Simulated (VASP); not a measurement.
# V (Fd-3m) in VASP: a series of runs, part 2 of 2

VASP 6.6.1.

## Step 3: Electric field gradients, PBE, collinear spin, ferromagnetic start (volume scaled by 0.95)

File INCAR:

```
PREC = Accurate
ENCUT = 520
EDIFF = 1E-8
ISMEAR = -1
SIGMA = 0.08
LREAL = F
LASPH = T
NELM = 150
ALGO = Normal
ISIF = 2
LWAVE = F
LCHARG = F
ISPIN = 2
MAGMOM = 1.5 1.5
LORBIT = 11
LMAXMIX = 4
GGA = PE
LEFG = T
NBANDS = 24
```

File KPOINTS:

```
regular mesh
0
Gamma
  10 10 10
```

File POSCAR:

```
V
1.0
    0.0000000000      2.6871381687      2.6871381687
    2.6871381687      0.0000000000      2.6871381687
    2.6871381687      2.6871381687      0.0000000000
V
2
Direct
    0.0000000000      0.0000000000      0.0000000000
    0.2500000000      0.2500000000      0.2500000000
```

Potentials or basis: VASP PAW PBE potentials, release 64 (V_sv).

Launch:

```sh
$ cat potpaw_PBE.64/V_sv/POTCAR > POTCAR
$ mpirun -np 1 vasp_std > vasp.out
```

OUTCAR:

```text
PREC = Accurate
   ENCUT = 520
   EDIFF = 1E-8
   ISMEAR = -1
   LREAL = F
   LASPH = T
   NELM = 150
   ISIF = 2
   ISPIN = 2
   LORBIT = 11
   GGA = PE

 ion  position               nearest neighbor table
   1  0.000  0.000  0.000-   2 2.33   2 2.33   2 2.33   2 2.33
   2  0.250  0.250  0.250-   1 2.33   1 2.33   1 2.33   1 2.33

  LATTYP: Found a face centered cubic cell.
 ALAT       =     5.3742763374

  Lattice vectors:

 A1 = (   0.0000000000,   2.6871381687,   2.6871381687)
 A2 = (   2.6871381687,   0.0000000000,   2.6871381687)
 A3 = (   2.6871381687,   2.6871381687,   0.0000000000)

Analysis of symmetry for initial positions (statically):
=====================================================================
 Subroutine PRICEL returns:
 Original cell was already a primitive cell.

 Routine SETGRP: Setting up the symmetry group for a
 face centered cubic supercell.

 Subroutine GETGRP returns: Found 48 space group operations
 (whereof 24 operations were pure point group operations)
 out of a pool of 48 trial point group operations.

The static configuration has the point symmetry T_d .
 The point group associated with its full space group is O_h .

Analysis of symmetry for dynamics (positions and initial velocities):
=====================================================================
 Subroutine PRICEL returns:
 Original cell was already a primitive cell.

 Routine SETGRP: Setting up the symmetry group for a
 face centered cubic supercell.

 Subroutine GETGRP returns: Found 48 space group operations
 (whereof 24 operations were pure point group operations)
 out of a pool of 48 trial point group operations.

The dynamic configuration has the point symmetry T_d .
 The point group associated with its full space group is O_h .

Analysis of structural, dynamic, and magnetic symmetry:
=====================================================================
 Subroutine PRICEL returns:
 Original cell was already a primitive cell.

 Routine SETGRP: Setting up the symmetry group for a
 face centered cubic supercell.

 Subroutine GETGRP returns: Found 48 space group operations
 (whereof 24 operations were pure point group operations)
 out of a pool of 48 trial point group operations.

The overall configuration has the point symmetry T_d .
 The point group associated with its full space group is O_h .

 Subroutine INISYM returns: Found 48 space group operations
 (whereof 24 operations are pure point group operations),
 and found     1 'primitive' translations

----------------------------------------------------------------------------------------

                                     Primitive cell

  volume of cell :      38.8061

  direct lattice vectors                    reciprocal lattice vectors
     0.000000000  2.687138169  2.687138169    -0.186071563  0.186071563  0.186071563
     2.687138169  0.000000000  2.687138169     0.186071563 -0.186071563  0.186071563
     2.687138169  2.687138169  0.000000000     0.186071563  0.186071563 -0.186071563

  length of vectors
[... 106 lines left out ...]
   LORBIT       =     11    0 simple, 1 ext, 2 COOP (PROOUT), +10 PAW based schemes
   GGA     = PE    functional components
   LHFCALC =     F    Hartree Fock is set to
   AEXX    =    0.0000 exact exchange contribution
   IVDW    =     0    specifies the selected vdW correction
   LEPSILON=     F    determine dielectric tensor
   LRPA    =     F    only Hartree local field effects (RPA)
 spin polarized calculation
  energy-cutoff  :      520.00
  volume of cell :       38.81
 maximum number of plane-waves:      1056
   NGX = 15   NGY = 15   NGZ = 15

 number of electron      25.9999994 magnetization       3.6229294

 Free energy of the ion-electron system (eV)
  ---------------------------------------------------
  ext. energy  EPLUGINS =         0.00000000
  ---------------------------------------------------
  free energy    TOTEN  =       -13.40146904 eV

  energy without entropy =      -13.33476114  energy(sigma->0) =      -13.36811509

 E-fermi :   5.8859     XC(G=0): -10.6853

 val. band max:        5.8796805230   @ k =   0.5000   0.3000   0.0000
 cond. band min:       5.8982934532   @ k =  -0.3000   0.1000   0.0000
 fundamental gap:      0.0186129301
 Fermi energy:         5.8858697103

 spin component 1

 k-point     1 :       0.0000    0.0000    0.0000
  band No.  band energies     occupation
      1     -58.7340      1.00000
      2     -58.1934      1.00000
      3     -32.7722      1.00000
      4     -32.7721      1.00000
      5     -32.7721      1.00000
      6     -32.0010      1.00000
[... 637 lines left out ...]
     23      16.1654      0.00000
     24      17.2696      0.00000

 [... further k-points ...]

 spin component 2

 k-point     1 :       0.0000    0.0000    0.0000
  band No.  band energies     occupation
      1     -57.2823      1.00000
      2     -56.7561      1.00000
      3     -31.3151      1.00000
      4     -31.3151      1.00000
      5     -31.3151      1.00000
      6     -30.5786      1.00000
[... 637 lines left out ...]
     23      16.8337      0.00000
     24      18.0874      0.00000

 [... further k-points ...]
[... 5 lines left out ...]
  --------------------------------------------------------------------------------------
  -------------------------------------------------------------------------------------
  Total        0.8889202      0.8889202      0.8889202      0.0000000      0.0000000      0.0000000
  in kB       36.7006168     36.7006168     36.7006168      0.0000000      0.0000000      0.0000000
  external PRESSURE =      36.7006168 kB  Pullay stress =       0.0000000 kB

 VOLUME and BASIS-vectors are now :
 -----------------------------------------------------------------------------
  energy-cutoff  :      520.00
  volume of cell :       38.81
      direct lattice vectors                 reciprocal lattice vectors
     0.000000000  2.687138169  2.687138169    -0.186071563  0.186071563  0.186071563
     2.687138169  0.000000000  2.687138169     0.186071563 -0.186071563  0.186071563
     2.687138169  2.687138169  0.000000000     0.186071563  0.186071563 -0.186071563

 POSITION                                       TOTAL-FORCE (eV/Angst)
 -----------------------------------------------------------------------------------
      0.00000      0.00000      0.00000        -0.000000     -0.000000     -0.000000
      1.34357      1.34357      1.34357         0.000000      0.000000      0.000000
 -----------------------------------------------------------------------------------
    total drift:                                0.000000      0.000000      0.000000

  FREE ENERGIE OF THE ION-ELECTRON SYSTEM (eV)
  ---------------------------------------------------
  free  energy   TOTEN  =       -13.4014690381 eV

  energy  without entropy=      -13.3347611365  energy(sigma->0) =      -13.36811509

 Electric field gradients (V/A^2)
---------------------------------------------------------------------
 ion       V_xx      V_yy      V_zz      V_xy      V_xz      V_yz
---------------------------------------------------------------------
   1       0.000    -0.000    -0.000     0.002     0.002     0.002
   2       0.000    -0.000    -0.000     0.002     0.002     0.002
---------------------------------------------------------------------

 Electric field gradients after diagonalization (V/A^2)
 (convention: |V_zz| > |V_xx| > |V_yy|)
----------------------------------------------------------------------
 ion       V_xx      V_yy      V_zz     asymmetry (V_yy - V_xx)/ V_zz
----------------------------------------------------------------------
   1      -0.002    -0.002     0.005       0.000
   2      -0.002    -0.002     0.005       0.000
----------------------------------------------------------------------

           NMR quadrupolar parameters

 Cq : quadrupolar parameter    Cq=e*Q*V_zz/h
 eta: asymmetry parameters     (V_yy - V_xx)/ V_zz
 Q  : nuclear electric quadrupole moment in mb (millibarn)
----------------------------------------------------------------------
 ion       Cq(MHz)       eta       Q (mb)
----------------------------------------------------------------------
   1       0.000       0.000       1.000
   2       0.000       0.000       1.000
----------------------------------------------------------------------

 total charge

# of ion       s       p       d       tot
------------------------------------------
    1        2.352   6.107   3.265  11.724
    2        2.352   6.107   3.265  11.724
--------------------------------------------------
tot          4.704  12.214   6.530  23.448

 magnetization (x)

# of ion       s       p       d       tot
------------------------------------------
    1        0.096   0.084   1.488   1.668
    2        0.096   0.084   1.488   1.668
--------------------------------------------------
tot          0.192   0.168   2.977   3.336
```

OSZICAR:

```text
N       E                     dE             d eps       ncg     rms          rms(c)
DAV:   1     0.301638664007E+03    0.30164E+03   -0.14328E+04  4528   0.116E+03
DAV:   2    -0.645013288246E+01   -0.30809E+03   -0.29938E+03  4640   0.397E+02
DAV:   3    -0.139807568541E+02   -0.75306E+01   -0.74975E+01  5112   0.749E+01
DAV:   4    -0.140312498518E+02   -0.50493E-01   -0.50491E-01  4848   0.650E+00
DAV:   5    -0.140320178460E+02   -0.76799E-03   -0.76799E-03  5280   0.754E-01    0.163E+01
DAV:   6    -0.133303691433E+02    0.70165E+00   -0.48513E+00  4888   0.184E+01    0.378E+00
DAV:   7    -0.133908618490E+02   -0.60493E-01   -0.16948E-01  4656   0.363E+00    0.231E+00
DAV:   8    -0.133972830757E+02   -0.64212E-02   -0.18016E-02  4952   0.118E+00    0.139E+00
DAV:   9    -0.134005820521E+02   -0.32990E-02   -0.17873E-03  4792   0.382E-01    0.309E-01
DAV:  10    -0.134012281976E+02   -0.64615E-03   -0.70083E-04  4776   0.178E-01    0.104E-01
DAV:  11    -0.134014704074E+02   -0.24221E-03   -0.28657E-04  4720   0.861E-02    0.218E-02
DAV:  12    -0.134014714792E+02   -0.10718E-05   -0.14204E-05  4760   0.287E-02    0.746E-03
DAV:  13    -0.134014691874E+02    0.22918E-05   -0.26264E-06  4992   0.143E-02    0.540E-03
DAV:  14    -0.134014689469E+02    0.24053E-06   -0.30969E-07  4808   0.583E-03    0.134E-03
DAV:  15    -0.134014689052E+02    0.41727E-07   -0.20252E-08  4256   0.105E-03    0.596E-04
DAV:  16    -0.134014689951E+02   -0.89903E-07   -0.55195E-09  3504   0.598E-04    0.267E-04
DAV:  17    -0.134014690386E+02   -0.43552E-07   -0.17595E-09  2472   0.365E-04    0.511E-05
DAV:  18    -0.134014690381E+02    0.48703E-09   -0.10816E-10  2408   0.109E-04
   1 F= -.13401469E+02 E0= -.13368115E+02  d E =-.667079E-01  mag=     3.6229
```

Run time: 44 s. Hardware: 1 thread of Intel Xeon 6975P-C (Granite Rapids), shared host; peak memory 0.2 GiB.

What came out:

- Free energy: -13.4015 eV
- Pressure: 3.7 GPa
- Net moment: 3.62 μB per cell
- Site moments: V +1.67 μB
- Valence electrons inside the program's atomic spheres: V 11.72

Caveat: without QUAD_EFG the Cq values of the log hold for a quadrupole moment of 1 mb, not for the nuclei.

## Step 4: Electric field gradients, PBE, collinear spin, ferromagnetic start (volume scaled by 0.975)

File INCAR:

```
PREC = Accurate
ENCUT = 520
EDIFF = 1E-8
ISMEAR = -1
SIGMA = 0.08
LREAL = False
LASPH = True
NELM = 150
ALGO = Normal
ISIF = 2
LWAVE = False
LCHARG = False
ISPIN = 2
MAGMOM = 1.5 1.5
LORBIT = 11
LMAXMIX = 4
GGA = PE
LEFG = True
NBANDS = 24
```

File KPOINTS:

```
Automatic mesh
0
Gamma
  10 10 10
```

File POSCAR:

```
V
1.0
    0.0000000000      2.7105057604      2.7105057604
    2.7105057604      0.0000000000      2.7105057604
    2.7105057604      2.7105057604      0.0000000000
V
2
Direct
    0.0000000000      0.0000000000      0.0000000000
    0.2500000000      0.2500000000      0.2500000000
```

Potentials or basis: VASP PAW PBE potentials, release 64 (V_sv).

Launch:

```sh
$ cat potpaw_PBE.64/V_sv/POTCAR > POTCAR
$ mpirun -np 1 vasp_std > vasp.out
```

OUTCAR:

```text
PREC = Accurate
   ENCUT = 520
   EDIFF = 1E-8
   ISMEAR = -1
   LREAL = False
   LASPH = True
   NELM = 150
   ISIF = 2
   ISPIN = 2
   LORBIT = 11
   GGA = PE

 ion  position               nearest neighbor table
   1  0.000  0.000  0.000-   2 2.35   2 2.35   2 2.35   2 2.35
   2  0.250  0.250  0.250-   1 2.35   1 2.35   1 2.35   1 2.35

  LATTYP: Found a face centered cubic cell.
 ALAT       =     5.4210115208

  Lattice vectors:

 A1 = (   0.0000000000,   2.7105057604,   2.7105057604)
 A2 = (   2.7105057604,   0.0000000000,   2.7105057604)
 A3 = (   2.7105057604,   2.7105057604,   0.0000000000)

Analysis of symmetry for initial positions (statically):
=====================================================================
 Subroutine PRICEL returns:
 Original cell was already a primitive cell.

 Routine SETGRP: Setting up the symmetry group for a
[... 1518 lines left out ...]
      1.35525      1.35525      1.35525         0.000000      0.000000      0.000000
 -----------------------------------------------------------------------------------
    total drift:                                0.000000     -0.000000      0.000000

  FREE ENERGIE OF THE ION-ELECTRON SYSTEM (eV)
  ---------------------------------------------------
  free  energy   TOTEN  =       -13.4194957813 eV

  energy  without entropy=      -13.3551767328  energy(sigma->0) =      -13.38733626

 Electric field gradients (V/A^2)
---------------------------------------------------------------------
 ion       V_xx      V_yy      V_zz      V_xy      V_xz      V_yz
---------------------------------------------------------------------
   1      -0.000    -0.000     0.000    -0.002    -0.002    -0.002
   2       0.000    -0.000     0.000    -0.002    -0.002    -0.002
---------------------------------------------------------------------

 Electric field gradients after diagonalization (V/A^2)
 (convention: |V_zz| > |V_xx| > |V_yy|)
----------------------------------------------------------------------
 ion       V_xx      V_yy      V_zz     asymmetry (V_yy - V_xx)/ V_zz
----------------------------------------------------------------------
   1       0.002     0.002    -0.004       0.000
   2       0.002     0.002    -0.004       0.000
----------------------------------------------------------------------

           NMR quadrupolar parameters

 Cq : quadrupolar parameter    Cq=e*Q*V_zz/h
 eta: asymmetry parameters     (V_yy - V_xx)/ V_zz
 Q  : nuclear electric quadrupole moment in mb (millibarn)
----------------------------------------------------------------------
 ion       Cq(MHz)       eta       Q (mb)
----------------------------------------------------------------------
   1      -0.000       0.000       1.000
   2      -0.000       0.000       1.000
----------------------------------------------------------------------

 total charge

# of ion       s       p       d       tot
------------------------------------------
    1        2.348   6.104   3.238  11.691
    2        2.348   6.104   3.238  11.691
--------------------------------------------------
tot          4.697  12.209   6.476  23.382

 magnetization (x)

# of ion       s       p       d       tot
------------------------------------------
    1        0.093   0.083   1.511   1.687
    2        0.093   0.083   1.511   1.687
--------------------------------------------------
tot          0.186   0.167   3.021   3.375
```

OSZICAR:

```text
N       E                     dE             d eps       ncg     rms          rms(c)
DAV:   1     0.298746786051E+03    0.29875E+03   -0.14366E+04  4520   0.115E+03
DAV:   2    -0.666565665640E+01   -0.30541E+03   -0.29684E+03  4704   0.394E+02
DAV:   3    -0.140406232786E+02   -0.73750E+01   -0.73429E+01  5184   0.739E+01
DAV:   4    -0.140893452777E+02   -0.48722E-01   -0.48721E-01  4752   0.637E+00
DAV:   5    -0.140900909027E+02   -0.74562E-03   -0.74562E-03  5320   0.743E-01    0.157E+01
DAV:   6    -0.133474177897E+02    0.74267E+00   -0.51092E+00  4880   0.189E+01    0.360E+00
DAV:   7    -0.134093767037E+02   -0.61959E-01   -0.17774E-01  4640   0.373E+00    0.211E+00
DAV:   8    -0.134154323937E+02   -0.60557E-02   -0.17419E-02  4896   0.115E+00    0.127E+00
DAV:   9    -0.134184710518E+02   -0.30387E-02   -0.19826E-03  4816   0.398E-01    0.333E-01
DAV:  10    -0.134192442411E+02   -0.77319E-03   -0.73514E-04  4768   0.171E-01    0.108E-01
DAV:  11    -0.134194985230E+02   -0.25428E-03   -0.29857E-04  4728   0.853E-02    0.200E-02
DAV:  12    -0.134194984050E+02    0.11794E-06   -0.15687E-05  4712   0.297E-02    0.865E-03
DAV:  13    -0.134194958351E+02    0.25700E-05   -0.32515E-06  4984   0.152E-02    0.551E-03
DAV:  14    -0.134194956719E+02    0.16314E-06   -0.32224E-07  4856   0.571E-03    0.147E-03
DAV:  15    -0.134194956424E+02    0.29547E-07   -0.20504E-08  4216   0.103E-03    0.684E-04
DAV:  16    -0.134194957465E+02   -0.10408E-06   -0.86465E-09  3576   0.704E-04    0.271E-04
DAV:  17    -0.134194957822E+02   -0.35779E-07   -0.19232E-09  2480   0.370E-04    0.527E-05
DAV:  18    -0.134194957813E+02    0.97634E-09   -0.11549E-10  2376   0.113E-04
   1 F= -.13419496E+02 E0= -.13387336E+02  d E =-.643190E-01  mag=     3.6933
```

stdout:

```text
POSCAR found type information on POSCAR V
 POSCAR found :  1 types and       2 ions
 scaLAPACK will be used
 LDA part: xc-table for (Slater+PW92), standard interpolation
 POSCAR, INCAR and KPOINTS ok, starting setup
 FFT: planning ... GRIDC
 FFT: planning ... GRID_SOFT
 FFT: planning ... GRID
 WAVECAR not read
 entering main loop
ion   1

ion   2
```

Run time: 75 s. Hardware: 1 thread of Intel Xeon 6975P-C (Granite Rapids), shared host; peak memory 0.21 GiB.

Results:

| Quantity | Value |
| --- | --- |
| Free energy | -13.4195 eV |
| Pressure | 1.9 GPa |
| Net moment | 3.69 μB per cell |
| Site moments | V +1.69 μB |
| Valence electrons inside the program's atomic spheres | V 11.69 |

Levels at points of the mesh, in eV from the Fermi level:
Spin up:
```
           k point  band 12  band 13  band 14  band 15  band 16  band 17  band 18  band 19
(0.00, 0.00, 0.00)    -1.53    -1.53    -1.53     0.57     0.57     0.57     2.73     2.73
(0.50, 0.00, 0.00)    -1.56    -1.52    -1.52    -0.64     1.42     1.42     2.17     2.17
(0.50, 0.50, 0.00)    -1.45    -0.79    -0.79     0.49     0.49     2.34     2.34     3.47
```
Spin down:
```tsv
k point	band 9	band 10	band 11	band 12	band 13	band 14
(0.00, 0.00, 0.00)	-4.79	-0.56	-0.56	0.26	0.26	0.26
(0.50, 0.00, 0.00)	-1.45	-1.25	-0.51	-0.51	0.26	0.26
(0.50, 0.50, 0.00)	-1.69	-1.69	0.39	0.39	0.72	0.72
```

Caveat: without QUAD_EFG the Cq values of the log hold for a quadrupole moment of 1 mb, not for the nuclei.

## Step 5: The runs side by side

| level | potentials or basis | cell | gap on the mesh (eV) | pressure (GPa) | moment (μB) |
| --- | --- | --- | --- | --- | --- |
| LDA | VASP PAW LDA potentials, release 64 (V_sv) | a = 3.866 Å, angles 60.0°, 2 atoms | none | -9.2 | 2.07 |
| PBE | VASP PAW PBE potentials, release 64 (V_sv) | a = 3.800 Å, angles 60.0°, 2 atoms | none | 3.7 | 3.62 |
| PBE | VASP PAW PBE potentials, release 64 (V_sv) | a = 3.833 Å, angles 60.0°, 2 atoms | none | 1.9 | 3.69 |

Alike in all rows: task electric field gradients; spin collinear, ferromagnetic start; k mesh 10 × 10 × 10; cutoff (eV) 520; smearing fermi-dirac 0.08 eV.

Absolute energies hang on the potentials; compare differences alone.
